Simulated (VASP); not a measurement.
Here is a VASP 6.6.1 calculation.

Contents of INCAR:

```
PREC = Accurate
ENCUT = 520
EDIFF = 1E-6
ISMEAR = 0
SIGMA = 0.15
LREAL = False
LASPH = True
NELM = 80
ALGO = Fast
ISIF = 2
LWAVE = False
LCHARG = False
GGA = PE
NBANDS = 28
```

File KPOINTS:

```
regular mesh
0
Gamma
  12 12 10
```

POSCAR

```
SnO
1.0
    3.8020000000      0.0000000000      0.0000000000
    0.0000000000      3.8020000000      0.0000000000
    0.0000000000      0.0000000000      4.8360000000
Sn O
2 2
Direct
    0.0000000000      0.5224867333      0.2492261718
    0.5000000000      0.0224867333      0.7722261718
    0.0000000000      0.0000000000      0.0000000000
    0.5000000000      0.5000000000      0.0000000000
```

Potentials or basis: VASP PAW PBE potentials, release 64 (Sn_d, O).

Command:

```bash
$ cat potpaw_PBE.64/Sn_d/POTCAR potpaw_PBE.64/O/POTCAR > POTCAR
$ mpirun -np 1 vasp_std > vasp.out
```

Problem. Predict the band gap on the k mesh.

Solution. 0.03 eV (least direct gap 1.82 eV).

Problem. What does it give for the pressure?

Solution. 4.8 GPa.

Problem. Predict the largest force.

Solution. 1.010 eV/Å.

Stress tensor (GPa, compression positive):
```
4.89 0.00 0.00
0.00 5.76 0.29
0.00 0.29 3.89
```

Caveat: the cell differs from its parent crystal (all Sn atoms moved -0.100 Å, as atom 1 towards its neighbour atom 3 (O) at 2.224 Å); the cell stands under pressure; the smearing spreads over this small gap; semilocal functionals underestimate gaps, and a narrow one can read as zero; spin-orbit coupling is left out, which moves the levels of the heavy elements; forces of over 1 eV/Å act on the atoms, so gaps and moduli don't describe the material at rest. A k mesh can miss the band edges.

Cost: the PBE single point behind this (4 atoms in its input) took 16 min on one MPI rank of AMD EPYC 9755. The host was shared with other jobs.
